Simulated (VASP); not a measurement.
## Y: single point with LDA

Y:

```xyz
1
Lattice="0.0000 2.0452 2.0452 2.0452 0.0000 2.0452 2.0452 2.0452 0.0000" Properties=species:S:1:pos:R:3 pbc="T T T"
Y     0.0000    0.0000    0.0000
```

This isn't the form of Y at room conditions, which is hcp.

| Property | Result |
| --- | --- |
| Program | VASP 6.6.1 |
| Task | single point |
| Functional | LDA |
| Potentials or basis | VASP PAW LDA potentials, release 64 (Y_sv) |
| Cutoff | 500 eV |
| k mesh | 13 × 13 × 13 |
| Occupations | fermi-dirac, width 0.08 eV |
| Spin | no spin polarisation |

```yaml
Pressure: 54.2 GPa
Band_gap_on_the_k_mesh: zero (an odd number of electrons rules out a gap without spin polarisation)
```

Levels at points of the mesh, in eV from the Fermi level:
| k point | band 3 | band 4 | band 5 | band 6 | band 7 | band 8 |
| --- | --- | --- | --- | --- | --- | --- |
| (0.00, 0.00, 0.00) | -20.14 | -20.14 | -4.57 | 2.17 | 2.17 | 2.17 |

Wall time 15 s on 1 thread of Intel Xeon 8481C (shared host), peak memory 0.16 GiB.

Caveat: the cell stands under pressure.
